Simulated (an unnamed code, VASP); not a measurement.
**One calculation of Mg, two programs**

```
Mg
1.0
    -1.83599    1.87378    1.72071
     1.83599   -1.79821    1.63809
     1.83599    1.79821   -1.63809
Mg
1
Direct
  0.00000 0.00000 0.00000
```

Change from the starting cell: strain +0.0450 x Voigt [0, 0, 0, 1, 0, 0], atoms carried along.

Alike in both runs: task single point; functional PBE; k mesh 20 × 20 × 20; occupations gaussian, width 0.15 eV; no spin polarisation.

|  | VASP | unnamed code |
| --- | --- | --- |
| version | VASP 6.6.1 | unnamed code |
| potentials or method | VASP PAW PBE potentials, release 64 (Mg) | scalar-relativistic, plane waves, PAW |
| plane-wave cutoff (eV) | 520 | 420 |
| valence electrons in the cell | 2 | 10 |

```csv
,VASP,unnamed code,unnamed code less VASP
gap on the k mesh at the Fermi level (eV),none,none,-
pressure (GPa),0.5,0.6,+0.12
"traceless stress, the component that is largest in VASP (GPa)",-1.51,-1.51,+0.002
```

A gap of «none» marks a metal or a gap that the smearing closes. The functional is the same, so the differences come from potentials, cutoffs and numerics. VASP's potentials hold 2 valence electrons a cell and the unnamed code's 10, so a difference there can come from the potentials and not from the codes.
